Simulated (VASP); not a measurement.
Here is a VASP 6.6.1 calculation.

The input INCAR:

```
SYSTEM = TiS2
ALGO = Normal
DIPOL = 0.5 0.5 0.500
EDIFF = 1E-6
ENCUT = 400
GGA = PS
GGA_COMPAT = .FALSE.
IDIPOL = 3
ISIF = 2
ISMEAR = 0
LASPH = .TRUE.
LCHARG = .TRUE.
LDIPOL = .TRUE.
LELF = .TRUE.
LREAL = .FALSE.
LVACPOTAV = .TRUE.
LVHAR = .TRUE.
LWAVE = .FALSE.
NBANDS = 19
NELM = 120
NELMDL = -8
PREC = Accurate
SIGMA = 0.08
```

The input KPOINTS:

```
k-points
0
G
  12 12 1
  0 0 0
```

The input POSCAR:

```
TiS2
1.0
    3.3373325340      0.0000000000      0.0000000000
   -1.6686662670      2.8902147553      0.0000000000
    0.0000000000      0.0000000000     18.8517807636
S Ti
2 1
Direct
    0.3333333333      0.6666666667      0.4243630934
    0.6666666667      0.3333333333      0.5756369066
    0.0000000000      0.0000000000      0.5000000000
```

Potentials or basis: VASP PAW PBE potentials, release 64 (S, Ti_sv).

The run is started by

```bash
$ cat potpaw_PBE.64/S/POTCAR potpaw_PBE.64/Ti_sv/POTCAR > POTCAR
$ mpirun -np 1 vasp_std > vasp.out
```

Problem. What does it give for the largest force?

Solution. 0.061 eV/Å.

Problem. What does it give for the band gap on the k mesh?

Solution. Zero (bands 12 and 13 overlap by 0.21 eV).

Forces on the atoms (eV/Å):
```
S    0.000  0.000 -0.061
S    0.000  0.000  0.061
Ti   0.000  0.000  0.000
```

Caveat: the PAW data sets were made with another functional, which shifts forces and pressure a little.

Cost: the PBEsol single point behind this (3 atoms in its input) took 72 s of wall time on one MPI rank of AMD EPYC 7R13 (Zen 3). The host was shared with other jobs, which can slow a run.
